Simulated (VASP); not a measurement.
# NiO in VASP: a series of runs

The runs below take NiO through single point, relaxation of cell and atoms, with PBEsol+U.

Everything below comes from runs of VASP 6.6.1. Logs are shortened: lines on timing, memory, paths and dates and some standing lists are left out, and cuts for length are marked.

## (1) The cell of the first run

The typed cell holds 4 atoms: a = 5.100 Å, b = 5.100 Å, c = 5.100 Å, α = 33.63°, β = 33.63°, γ = 33.63°.

## (2) Single point, PBEsol+U, collinear spin, antiferromagnetic start

The input, INCAR:

```
  PREC = Accurate
  ENCUT = 700
  EDIFF = 1E-6
  ISMEAR = 0
  SIGMA = 0.01
  LREAL = F
  LASPH = T
  NELM = 200
  ALGO = Normal
  ISIF = 2
  LWAVE = F
  LCHARG = F
  ISPIN = 2
  MAGMOM = 2 -2 0 0
  LORBIT = 11
  LMAXMIX = 4
  LDAU = T
  LDAUTYPE = 2
  LDAUL = 2 -1
  LDAUU = 5 0
  LDAUJ = 0 0
  LDAUPRINT = 1
  GGA = PS
  NBANDS = 36
  GGA_COMPAT = F
```

The input, KPOINTS:

```
regular mesh
0
Gamma
  6 6 6
```

The input, POSCAR:

```
NiO
1.0
    2.0797189441      2.0797189441      4.1662738347
    4.1662738347      2.0797189441      2.0797189441
    2.0797189441      4.1662738347      2.0797189441
Ni O
2 2
Direct
    0.0000000000      0.0000000000      0.0000000000
    0.5000000000      0.5000000000      0.5000000000
    0.2500000000      0.2500000000      0.2500000000
    0.7500000000      0.7500000000      0.7500000000
```

Potentials or basis: VASP PAW PBE potentials, release 64 (Ni_sv_GW, O).

Started as:

```console
> cat potpaw_PBE.64/Ni_sv_GW/POTCAR potpaw_PBE.64/O/POTCAR > POTCAR
> mpirun -np 1 vasp_std > vasp.out
```

OUTCAR:

```text
PREC = Accurate
   ENCUT = 700
   EDIFF = 1E-6
   ISMEAR = 0
   LREAL = F
   LASPH = T
   NELM = 200
   ISIF = 2
   ISPIN = 2
   LORBIT = 11
   GGA = PS

 ion  position               nearest neighbor table
   1  0.000  0.000  0.000-   4 2.08   3 2.08   4 2.08   3 2.08   3 2.08   4 2.08
   2  0.500  0.500  0.500-   3 2.08   4 2.08   3 2.08   4 2.08   4 2.08   3 2.08
   3  0.250  0.250  0.250-   1 2.08   2 2.08   1 2.08   2 2.08   2 2.08   1 2.08
   4  0.750  0.750  0.750-   2 2.08   1 2.08   2 2.08   1 2.08   1 2.08   2 2.08

  LATTYP: Found a trigonal (rhomboedric) cell.
 ALAT       =     5.0998332756
 COS(alpha) =     0.8326029996

  Lattice vectors:

 A1 = (   2.0797189441,   2.0797189441,   4.1662738347)
 A2 = (   4.1662738347,   2.0797189441,   2.0797189441)
 A3 = (   2.0797189441,   4.1662738347,   2.0797189441)

Analysis of symmetry for initial positions (statically):
=====================================================================
 Subroutine PRICEL returns following result:

  LATTYP: Found a trigonal (rhomboedric) cell.
 ALAT       =     2.9460024636
 COS(alpha) =     0.4983585473
[... 12 lines left out ...]
 Subroutine GETGRP returns: Found 12 space group operations
 (whereof 12 operations were pure point group operations)
 out of a pool of 12 trial point group operations.

The static configuration has the point symmetry D_3d.

Analysis of symmetry for dynamics (positions and initial velocities):
=====================================================================
 Subroutine PRICEL returns following result:

  LATTYP: Found a trigonal (rhomboedric) cell.
 ALAT       =     2.9460024636
 COS(alpha) =     0.4983585473
[... 12 lines left out ...]
 Subroutine GETGRP returns: Found 12 space group operations
 (whereof 12 operations were pure point group operations)
 out of a pool of 12 trial point group operations.

The dynamic configuration has the point symmetry D_3d.

Analysis of structural, dynamic, and magnetic symmetry:
=====================================================================
 Subroutine PRICEL returns following result:

  LATTYP: Found a trigonal (rhomboedric) cell.
 ALAT       =     2.9460024636
 COS(alpha) =     0.4983585473
[... 12 lines left out ...]
 Subroutine GETGRP returns: Found 12 space group operations
 (whereof 12 operations were pure point group operations)
 out of a pool of 12 trial point group operations.

The overall configuration has the point symmetry D_3d.

 Subroutine INISYM returns: Found 12 space group operations
 (whereof 12 operations are pure point group operations),
 and found     2 'primitive' translations

----------------------------------------------------------------------------------------

                                     Primitive cell

  volume of cell :      18.1239

  direct lattice vectors                    reciprocal lattice vectors
     2.083136917 -0.003417973  2.083136917     0.239826201 -0.239432698  0.239826201
     2.083136917  2.083136917 -0.003417973     0.239826201  0.239826201 -0.239432698
    -0.003417973  2.083136917  2.083136917    -0.239432698  0.239826201  0.239826201

  length of vectors
[... 145 lines left out ...]
 -0.0000 -0.0001  0.0000  0.0001  0.1339

 occupancies and eigenvectors

  o =  0.1339  v =  0.0000  0.0000  0.0000  0.0000  0.0000 -0.0000  0.0001 -0.0154 -0.0001  0.9999      0.0000  0.0000  0.0000  0.0000  0.0000  0.0000  0.0000  0.0000  0.0000  0.0000
  o =  0.1339  v =  0.0000  0.0000  0.0000  0.0000  0.0000  0.0001 -0.0000  0.9999 -0.0000  0.0154      0.0000  0.0000  0.0000  0.0000  0.0000  0.0000  0.0000  0.0000  0.0000  0.0000
  o =  0.9251  v =  0.0000  0.0000  0.0000  0.0000  0.0000  0.6394 -0.7594 -0.0001  0.1200  0.0001      0.0000  0.0000  0.0000  0.0000  0.0000  0.0000  0.0000  0.0000  0.0000  0.0000
  o =  0.9251  v =  0.0000  0.0000  0.0000  0.0000  0.0000  0.5077  0.2999 -0.0001 -0.8076 -0.0001      0.0000  0.0000  0.0000  0.0000  0.0000  0.0000  0.0000  0.0000  0.0000  0.0000
  o =  0.9251  v =  0.0000  0.0000  0.0000  0.0000  0.0000 -0.5774 -0.5774  0.0000 -0.5774 -0.0000      0.0000  0.0000  0.0000  0.0000  0.0000  0.0000  0.0000  0.0000  0.0000  0.0000
  o =  0.9344  v =  0.5774  0.5774 -0.0000  0.5774 -0.0000  0.0000  0.0000  0.0000  0.0000  0.0000      0.0000  0.0000  0.0000  0.0000  0.0000  0.0000  0.0000  0.0000  0.0000  0.0000
  o =  0.9345  v =  0.4537 -0.8147 -0.0022  0.3611  0.0033  0.0000  0.0000  0.0000  0.0000  0.0000      0.0000  0.0000  0.0000  0.0000  0.0000  0.0000  0.0000  0.0000  0.0000  0.0000
  o =  0.9345  v =  0.6789  0.0534 -0.0033 -0.7323 -0.0022  0.0000  0.0000  0.0000  0.0000  0.0000      0.0000  0.0000  0.0000  0.0000  0.0000  0.0000  0.0000  0.0000  0.0000  0.0000
  o =  0.9613  v = -0.0017 -0.0015 -0.5311  0.0032 -0.8473  0.0000  0.0000  0.0000  0.0000  0.0000      0.0000  0.0000  0.0000  0.0000  0.0000  0.0000  0.0000  0.0000  0.0000  0.0000
  o =  0.9613  v =  0.0027 -0.0028  0.8473  0.0001 -0.5311  0.0000  0.0000  0.0000  0.0000  0.0000      0.0000  0.0000  0.0000  0.0000  0.0000  0.0000  0.0000  0.0000  0.0000  0.0000

atom =   2  type =  1  l = 2

 onsite density matrix

spin component  1

  0.9251  0.0000 -0.0001  0.0000  0.0000
  0.0000  0.9251  0.0000  0.0000 -0.0001
 -0.0001  0.0000  0.1339  0.0000 -0.0000
  0.0000  0.0000  0.0000  0.9251  0.0001
  0.0000 -0.0001 -0.0000  0.0001  0.1339

spin component  2

  0.9345 -0.0000  0.0001 -0.0000  0.0000
 -0.0000  0.9345 -0.0000 -0.0000  0.0001
  0.0001 -0.0000  0.9613 -0.0000 -0.0000
 -0.0000 -0.0000 -0.0000  0.9345 -0.0001
  0.0000  0.0001 -0.0000 -0.0001  0.9613

 occupancies and eigenvectors

  o =  0.1339  v = -0.0000  0.0001 -0.0139 -0.0001  0.9999  0.0000  0.0000  0.0000  0.0000  0.0000      0.0000  0.0000  0.0000  0.0000  0.0000  0.0000  0.0000  0.0000  0.0000  0.0000
  o =  0.1339  v =  0.0001 -0.0000  0.9999 -0.0000  0.0139  0.0000  0.0000  0.0000  0.0000  0.0000      0.0000  0.0000  0.0000  0.0000  0.0000  0.0000  0.0000  0.0000  0.0000  0.0000
  o =  0.9251  v =  0.7473 -0.6585 -0.0001 -0.0887  0.0000  0.0000  0.0000  0.0000  0.0000  0.0000      0.0000  0.0000  0.0000  0.0000  0.0000  0.0000  0.0000  0.0000  0.0000  0.0000
  o =  0.9251  v = -0.3290 -0.4827  0.0000  0.8117  0.0001  0.0000  0.0000  0.0000  0.0000  0.0000      0.0000  0.0000  0.0000  0.0000  0.0000  0.0000  0.0000  0.0000  0.0000  0.0000
  o =  0.9251  v = -0.5774 -0.5774  0.0000 -0.5774 -0.0000  0.0000  0.0000  0.0000  0.0000  0.0000      0.0000  0.0000  0.0000  0.0000  0.0000  0.0000  0.0000  0.0000  0.0000  0.0000
  o =  0.9344  v =  0.0000  0.0000  0.0000  0.0000  0.0000  0.5774  0.5774 -0.0000  0.5774 -0.0000      0.0000  0.0000  0.0000  0.0000  0.0000  0.0000  0.0000  0.0000  0.0000  0.0000
  o =  0.9345  v =  0.0000  0.0000  0.0000  0.0000  0.0000  0.7180 -0.6957 -0.0034 -0.0223  0.0019      0.0000  0.0000  0.0000  0.0000  0.0000  0.0000  0.0000  0.0000  0.0000  0.0000
  o =  0.9345  v =  0.0000  0.0000  0.0000  0.0000  0.0000 -0.3888 -0.4274  0.0019  0.8162  0.0034      0.0000  0.0000  0.0000  0.0000  0.0000  0.0000  0.0000  0.0000  0.0000  0.0000
  o =  0.9613  v =  0.0000  0.0000  0.0000  0.0000  0.0000  0.0029 -0.0004  0.9160 -0.0026  0.4011      0.0000  0.0000  0.0000  0.0000  0.0000  0.0000  0.0000  0.0000  0.0000  0.0000
  o =  0.9613  v =  0.0000  0.0000  0.0000  0.0000  0.0000 -0.0013  0.0032 -0.4011 -0.0019  0.9160      0.0000  0.0000  0.0000  0.0000  0.0000  0.0000  0.0000  0.0000  0.0000  0.0000

 number of electron      48.0000013 magnetization      -0.0000000

 Free energy of the ion-electron system (eV)
  ---------------------------------------------------
  ext. energy  EPLUGINS =         0.00000000
  ---------------------------------------------------
  free energy    TOTEN  =       -22.97969895 eV

  energy without entropy =      -22.97969895  energy(sigma->0) =      -22.97969895

 E-fermi :   5.8495     XC(G=0): -13.3183

 val. band max:        5.6017488210   @ k =   0.5000   0.5000   0.5000
 cond. band min:       8.6110919603   @ k =   0.0000   0.0000   0.0000
 fundamental gap:      3.0093431393
 Fermi energy:         5.8494996398

 spin component 1

 k-point     1 :       0.0000    0.0000    0.0000
  band No.  band energies     occupation
      1     -97.3349      1.00000
      2     -95.2116      1.00000
      3     -57.8740      1.00000
      4     -57.8594      1.00000
      5     -57.8594      1.00000
      6     -55.8031      1.00000
[... 1865 lines left out ...]
     35      24.4418      0.00000
     36      27.6803      0.00000

 [... further k-points ...]

------------------------ aborting loop because EDIFF is reached ----------------------------------------

  FORCE on cell =-STRESS in cart. coord.  units (eV):
  Direction    XX          YY          ZZ          XY          YZ          ZX
  --------------------------------------------------------------------------------------
  -------------------------------------------------------------------------------------
  Total       -0.4544825     -0.4544825     -0.4544825     -0.0137784     -0.0137784     -0.0137784
  in kB      -20.0884667    -20.0884667    -20.0884667     -0.6090160     -0.6090160     -0.6090160
  external PRESSURE =     -20.0884667 kB  Pullay stress =       0.0000000 kB

 VOLUME and BASIS-vectors are now :
 -----------------------------------------------------------------------------
  energy-cutoff  :      700.00
  volume of cell :       36.25
      direct lattice vectors                 reciprocal lattice vectors
     2.079718944  2.079718944  4.166273835    -0.119716349 -0.119716349  0.359542550
     4.166273835  2.079718944  2.079718944     0.359542550 -0.119716349 -0.119716349
     2.079718944  4.166273835  2.079718944    -0.119716349  0.359542550 -0.119716349

 POSITION                                       TOTAL-FORCE (eV/Angst)
 -----------------------------------------------------------------------------------
      0.00000      0.00000      0.00000         0.000000     -0.000000     -0.000000
      4.16286      4.16286      4.16286        -0.000000      0.000000      0.000000
      2.08143      2.08143      2.08143        -0.000000     -0.000000     -0.000000
      6.24428      6.24428      6.24428         0.000000     -0.000000      0.000000
 -----------------------------------------------------------------------------------
    total drift:                               -0.000000     -0.000000      0.000000

  FREE ENERGIE OF THE ION-ELECTRON SYSTEM (eV)
  ---------------------------------------------------
  free  energy   TOTEN  =       -22.9796989479 eV

  energy  without entropy=      -22.9796989479  energy(sigma->0) =      -22.97969895

 total charge

# of ion       s       p       d       f       tot
--------------------------------------------------
    1        2.160   6.231   7.742   0.010  16.143
    2        2.160   6.231   7.742   0.010  16.143
    3        1.542   3.457   0.000   0.000   4.999
    4        1.542   3.457   0.000   0.000   4.999
--------------------------------------------------
tot          7.403  19.375  15.485   0.021  42.283

 magnetization (x)

# of ion       s       p       d       f       tot
--------------------------------------------------
    1       -0.000  -0.003   1.681   0.001   1.678
    2        0.000   0.003  -1.681  -0.001  -1.678
    3        0.000   0.000   0.000   0.000   0.000
    4        0.000   0.000   0.000   0.000   0.000
--------------------------------------------------
tot          0.000   0.000   0.000   0.000   0.000
```

It took 15 min on 1 thread of AMD EPYC 7R43 (Zen 3), shared host; peak memory 0.43 GiB.

What came out:

| Item | Value |
| --- | --- |
| Free energy | -22.9797 eV |
| Pressure | -2.0 GPa |
| Band gap on the k mesh | 3.01 eV |
| Net moment | 0.00 μB per cell |
| Site moments | Ni +1.68, -1.68; O +0.00 μB |
| Valence electrons inside the program's atomic spheres | Ni 16.14; O 5.00 |

Levels at points of the mesh, in eV from the valence-band top:
Spin up:
```csv
k point,band 22,band 23,band 24,band 25,band 26,band 27
"(0.00, 0.00, 0.00)",-1.18,-0.75,-0.75,3.01,4.07,4.07
"(0.50, 0.00, 0.00)",-1.04,-1.02,-0.53,3.91,3.94,8.82
"(0.50, 0.50, 0.00)",-1.09,-0.61,-0.43,4.23,4.39,6.85
"(0.50, 0.50, 0.50)",-1.33,0.00,0.00,3.83,3.83,5.72
```
Spin down:
```
           k point  band 22  band 23  band 24  band 25  band 26  band 27
(0.00, 0.00, 0.00)    -1.18    -0.75    -0.75     3.01     4.07     4.07
(0.50, 0.00, 0.00)    -1.04    -1.02    -0.53     3.91     3.94     8.82
(0.50, 0.50, 0.00)    -1.09    -0.61    -0.43     4.23     4.39     6.85
(0.50, 0.50, 0.50)    -1.33     0.00     0.00     3.83     3.83     5.72
```

Eigenvalues of the final occupation matrices:
| site | spin | trace | eigenvalues |
| --- | --- | --- | --- |
| site 1 d | 1 | 4.73 | 0.93 0.93 0.93 0.96 0.96 |
| site 1 d | 2 | 3.04 | 0.13 0.13 0.93 0.93 0.93 |
| site 2 d | 1 | 3.04 | 0.13 0.13 0.93 0.93 0.93 |
| site 2 d | 2 | 4.73 | 0.93 0.93 0.93 0.96 0.96 |

Caveat: the PAW data sets were made with another functional, which shifts forces and pressure a little.

## (3) Relaxation of cell and atoms, PBEsol+U, collinear spin, antiferromagnetic start

This run uses another cell than the first one, of 9.11 Å³/atom.

The input, INCAR:

```
SYSTEM = NiO
ALGO = Normal
EDIFF = 1E-7
EDIFFG = -0.003
ENCUT = 700
GGA = PS
GGA_COMPAT = .FALSE.
IBRION = 2
ISIF = 3
ISMEAR = 0
ISPIN = 2
LASPH = .TRUE.
LCHARG = .FALSE.
LDAU = .TRUE.
LDAUJ = 0 0
LDAUL = 2 -1
LDAUPRINT = 1
LDAUTYPE = 2
LDAUU = 5 0
LMAXMIX = 4
LORBIT = 11
LREAL = .FALSE.
LWAVE = .FALSE.
MAGMOM = 2 -2 0 0
NELM = 200
NELMIN = 4
NSW = 80
PREC = Accurate
SIGMA = 0.01
```

The input, KPOINTS:

```
k-points
0
G
  6 6 6
  0 0 0
```

The input, POSCAR:

```
NiO
1.0
    2.0885000000      2.0885000000      4.1770000000
    4.1770000000      2.0885000000      2.0885000000
    2.0885000000      4.1770000000      2.0885000000
Ni O
2 2
Direct
    0.0000000000      0.0000000000      0.0000000000
    0.5000000000      0.5000000000      0.5000000000
    0.2500000000      0.2500000000      0.2500000000
    0.7500000000      0.7500000000      0.7500000000
```

Potentials or basis: VASP PAW PBE potentials, release 64 (Ni_sv_GW, O).

Started as:

```console
> cat potpaw_PBE.64/Ni_sv_GW/POTCAR potpaw_PBE.64/O/POTCAR > POTCAR
> mpirun -np 1 vasp_std > vasp.out
```

OUTCAR:

```text
SYSTEM = NiO
   EDIFF = 1E-7
   EDIFFG = -0.003
   ENCUT = 700
   GGA = PS
   IBRION = 2
   ISIF = 3
   ISMEAR = 0
   ISPIN = 2
   LASPH = .TRUE.
   LORBIT = 11
   LREAL = .FALSE.
   NELM = 200
   NELMIN = 4
   NSW = 80
   PREC = Accurate

 ion  position               nearest neighbor table
   1  0.000  0.000  0.000-   4 2.09   4 2.09   4 2.09   3 2.09   3 2.09   3 2.09
   2  0.500  0.500  0.500-   3 2.09   3 2.09   3 2.09   4 2.09   4 2.09   4 2.09
   3  0.250  0.250  0.250-   1 2.09   1 2.09   1 2.09   2 2.09   2 2.09   2 2.09
   4  0.750  0.750  0.750-   2 2.09   2 2.09   2 2.09   1 2.09   1 2.09   1 2.09

  LATTYP: Found a trigonal (rhomboedric) cell.
[... 425 lines left out ...]
  ext. energy  EPLUGINS =         0.00000000
  ---------------------------------------------------
  free energy    TOTEN  =       -22.98303587 eV

  energy without entropy =      -22.98303587  energy(sigma->0) =      -22.98303587

 E-fermi :   5.9260     XC(G=0): -13.3759

 val. band max:        5.7218441830   @ k =   0.5000   0.5000   0.5000
 cond. band min:       8.7925392444   @ k =   0.0000   0.0000   0.0000
 fundamental gap:      3.0706950613
 Fermi energy:         5.9260329103

 spin component 1

 k-point     1 :       0.0000    0.0000    0.0000
  band No.  band energies     occupation
      1     -97.2116      1.00000
      2     -95.0907      1.00000
      3     -57.7509      1.00000
      4     -57.7365      1.00000
      5     -57.7365      1.00000
      6     -55.6824      1.00000
[... 1514 lines left out ...]
  FREE ENERGIE OF THE ION-ELECTRON SYSTEM (eV)
  ---------------------------------------------------
  free  energy   TOTEN  =       -22.9830358750 eV

  energy  without entropy=      -22.9830358750  energy(sigma->0) =      -22.98303587

 reached required accuracy - stopping structural energy minimisation

 total charge

# of ion       s       p       d       f       tot
--------------------------------------------------
    1        2.161   6.235   7.746   0.011  16.151
    2        2.161   6.235   7.746   0.011  16.151
    3        1.542   3.462   0.000   0.000   5.004
    4        1.542   3.462   0.000   0.000   5.004
--------------------------------------------------
tot          7.405  19.393  15.491   0.021  42.310

 magnetization (x)

# of ion       s       p       d       f       tot
--------------------------------------------------
    1       -0.001  -0.004   1.678   0.001   1.675
    2        0.001   0.004  -1.678  -0.001  -1.675
    3        0.000   0.000   0.000   0.000   0.000
    4        0.000   0.000   0.000   0.000   0.000
--------------------------------------------------
tot          0.000   0.000   0.000   0.000   0.000
```

OSZICAR:

```text
N       E                     dE             d eps       ncg     rms          rms(c)
DAV:   1     0.850359759470E+03    0.85036E+03   -0.31390E+04  5580   0.713E+03
DAV:   2     0.731606024769E+02   -0.77720E+03   -0.75965E+03  5988   0.159E+03
DAV:   3    -0.221390177113E+02   -0.95300E+02   -0.91314E+02  7152   0.671E+02
DAV:   4    -0.272885160831E+02   -0.51495E+01   -0.48380E+01  7104   0.133E+02
[... 47 lines left out ...]
DAV:   5    -0.229830336867E+02    0.13307E-05   -0.67102E-06  6920   0.207E-01    0.633E-03
DAV:   6    -0.229830342201E+02   -0.53349E-06   -0.34374E-07  3764   0.548E-02    0.394E-03
DAV:   7    -0.229830356713E+02   -0.14512E-05   -0.15056E-06  5760   0.118E-01    0.279E-03
DAV:   8    -0.229830358886E+02   -0.21735E-06   -0.35843E-07  2884   0.640E-02    0.127E-03
DAV:   9    -0.229830358750E+02    0.13652E-07   -0.81652E-08  2360   0.283E-02
   4 F= -.22983036E+02 E0= -.22983036E+02  d E =-.291531E-04  mag=    -0.0000
```

Wall time 12 min (1 thread of AMD EPYC 9R45 (Zen 5), shared host); peak memory 0.44 GiB.

Results:

* Free energy: -22.9830 eV
* Relaxed volume: 8.98 Å³/atom
* Relaxed cell: a = 5.087 Å, b = 5.087 Å, c = 5.087 Å, α = 33.60°, β = 33.60°, γ = 33.60°
* Space group after relaxing (to 0.1 Å): Fm-3m (No. 225)
* Energy gained by relaxing: 1.3 meV/atom
* Ionic steps: 4
* Pressure after relaxing: 0.0 GPa
* Band gap on the k mesh: 3.07 eV
* Net moment: 0.00 μB per cell
* Site moments: Ni +1.68, -1.68; O +0.00 μB
* Valence electrons inside the program's atomic spheres: Ni 16.15; O 5.00

The path:
| step | energy change (eV) | largest force (eV/Å) | pressure (GPa) | volume (Å³) |
| --- | --- | --- | --- | --- |
| 1 | 0.0000 | 0.0000 | -3.04 | 36.44 |
| 2 | -0.0023 | 0.0000 | 2.41 | 35.54 |
| 3 | -0.0051 | 0.0000 | 0.01 | 35.91 |
| 4 | -0.0051 | 0.0000 | -0.01 | 35.91 |

Final structure:
```yaml
crystal:
  lattice:
    - [2.07531, 2.07531, 4.15475]
    - [4.15475, 2.07531, 2.07531]
    - [2.07531, 4.15475, 2.07531]
  atoms:
    - { symbol: Ni, position: [0.00000, 0.00000, 0.00000] }
    - { symbol: Ni, position: [0.50000, 0.50000, 0.50000] }
    - { symbol: O, position: [0.25000, 0.25000, 0.25000] }
    - { symbol: O, position: [0.75000, 0.75000, 0.75000] }
```

Eigenvalues of the final occupation matrices:
```
    site  spin  trace               eigenvalues
site 1 d     1   4.73  0.93 0.93 0.93 0.96 0.96
site 1 d     2   3.05  0.14 0.14 0.93 0.93 0.93
site 2 d     1   3.05  0.14 0.14 0.93 0.93 0.93
site 2 d     2   4.73  0.93 0.93 0.93 0.96 0.96
```

Caveat: the PAW data sets were made with another functional, which shifts forces and pressure a little. The state reached can hang on the start; a lower one may exist.
